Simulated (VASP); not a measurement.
Here is a VASP 6.6.1 calculation.

The input INCAR:

```
SYSTEM = CsICl2
PREC = Accurate
ENCUT = 400
EDIFF = 1E-6
ISMEAR = 0
SIGMA = 0.0546
LREAL = .FALSE.
LASPH = .TRUE.
NELM = 200
ALGO = Normal
ISIF = 2
LWAVE = .FALSE.
LCHARG = .TRUE.
ISPIN = 2
MAGMOM = 0.11 0.07 0.28 0.16 0.15 0.24 0 0
LORBIT = 11
GGA = PE
LELF = .TRUE.
LVHAR = .TRUE.
NELECT = 61.0
NBANDS = 44
GGA_COMPAT = .FALSE.
```

File KPOINTS:

```
Automatic mesh
0
G
  3 3 3
  0 0 0
```

The input POSCAR:

```
CsICl2
1.0
   -3.9790840000      4.0793280000      4.6321400000
    4.0369380000     -4.0496000000      4.6576250000
    4.0737980000      4.1443140000     -4.6052050000
I Cl Cs
2 4 2
Direct
    0.2944210000      0.2917020000      0.9237970000
    0.7094430000      0.6678930000      0.0368220000
    0.2318870000      0.2297290000      0.4119400000
    0.1815780000      0.8092650000      0.0152680000
    0.8057910000      0.7925080000      0.6051360000
    0.7831500000      0.2009750000      0.0105620000
    0.7633280000      0.3211550000      0.5793770000
    0.2566020000      0.7496320000      0.5015100000
```

Potentials or basis: VASP PAW PBE potentials, release 64 (I, Cl, Cs_sv).

The run is started by

```sh
$ cat potpaw_PBE.64/I/POTCAR potpaw_PBE.64/Cl/POTCAR potpaw_PBE.64/Cs_sv/POTCAR > POTCAR
$ mpirun -np 1 vasp_std > vasp.out
```

Task: What does it give for the net moment?

Result: 1.00 μB per cell.

Task: What does it give for the largest force?

Result: 1.001 eV/Å.

Forces on the atoms (eV/Å):
```
I    0.332  0.328  0.876
I    0.143 -0.402 -0.906
Cl   0.332  0.127 -0.051
Cl  -0.190  0.459 -0.181
Cl  -0.063 -0.469  0.292
Cl   0.119 -0.066 -0.006
Cs  -0.566 -0.091 -0.028
Cs  -0.108  0.113  0.003
```

Caveat: the cell carries a net charge on a neutralising background, which shifts energy and pressure; forces of over 1 eV/Å act on the atoms, so gaps and moduli don't describe the material at rest.

The PBE single point behind this (8 atoms in its input) took 6.6 min (wall time) on one MPI rank of Intel Xeon 8259CL. The host was shared with other jobs.
